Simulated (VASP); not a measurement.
Runs of VASP 6.6.1 on Th. Symmetry: Im-3m, No. 229, cubic system. Conventional cell: a = 4.110 Å, b = 4.110 Å, c = 4.110 Å, α = 90.00°, β = 90.00°, γ = 90.00°. Within 4.7 Å of Th (site symmetry m-3m) lie 14 Th at 3.56 to 4.11 Å. This isn't the form of Th at room conditions, which is fcc.

```csv
k mesh,gap on the mesh (eV),pressure (GPa)
8 × 8 × 8,none,(a)
3 × 3 × 3,none,-10.5
10 × 10 × 10,none,-7.2
4 × 4 × 4,none,(b)
5 × 5 × 5,none,-6.5
6 × 6 × 6,none,-6.8
```

Alike in all rows: task single point; level LDA; potentials or basis VASP PAW LDA potentials, release 64 (Th); no spin polarisation; cell as given; cutoff (eV) 500; smearing methfessel-paxton 0.01 eV.

**Question.** Fill in the values left out.

**Answer.** (a) -8.5; (b) -7.9.

Caveats: some runs use coarse meshes; spin-orbit coupling is left out, which moves the levels of the heavy elements; the cell stands under tension (at least some runs).

A k mesh can miss the band edges, and the runs leave out spin-orbit coupling on Th.

A gap of «none» marks levels without a gap at the run's occupations.

Cost: 6 timed runs behind this (LDA single point) took 4.9 to 30 s of wall time each (median 12 s), on one MPI rank of Intel Xeon 8259CL. Launch command: `mpirun -np 1 vasp_std > vasp.out`. The hosts were shared with other jobs, which can slow a run.
